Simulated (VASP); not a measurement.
Wanted: the native input for a VASP 6.6.1 run.

- Task: single point
- Functional: LDA
- Potentials or basis: VASP PAW LDA potentials, release 64 (Al, P)
- Cutoff: 500 eV
- k mesh: 8 × 8 × 8
- Occupations: gaussian, width 0.01 eV
- Spin: no spin polarisation
- Dipole correction: no
- Further INCAR settings: ALGO = Normal; EDIFF = 1e-06; NBANDS = 11

The structure of AlP lies in POSCAR:

```
AlP
1.0
    0.0135846297      2.7237182531      2.7237182531
    2.7237182531      0.0135846297      2.7237182531
    2.7237182531      2.7237182531      0.0135846297
Al P
1 1
Direct
   -0.0003816234     -0.0003816234     -0.0003816234
    0.7503816234      0.7503816234      0.7503816234
```

This cell differs from its parent crystal: equal xy, yz and zx engineering shears of +0.5 %.

One way to write it, as run:

INCAR

```
PREC = Accurate
ENCUT = 500
EDIFF = 1E-6
ISMEAR = 0
SIGMA = 0.01
LREAL = False
LASPH = True
NELM = 120
ALGO = Normal
ISIF = 2
LWAVE = False
LCHARG = False
GGA = CA
NBANDS = 11
GGA_COMPAT = False
```

KPOINTS

```
regular mesh
0
Gamma
  8 8 8
```

Potentials or basis: VASP PAW LDA potentials, release 64 (Al, P).

Command:

```sh
$ cat potpaw_LDA.64/Al/POTCAR potpaw_LDA.64/P/POTCAR > POTCAR
$ mpirun -np 1 vasp_std > vasp.out
```

It gave:

| Property | Result |
| --- | --- |
| Pressure | 0.1 GPa |
| Band gap on the k mesh | 1.39 eV (least direct gap 3.21 eV) |

Caveat: the cell differs from its parent crystal (equal xy, yz and zx engineering shears of +0.5 %).

It took 19 s on 1 thread of Intel Xeon 8259CL (shared host), peak memory 0.15 GiB.
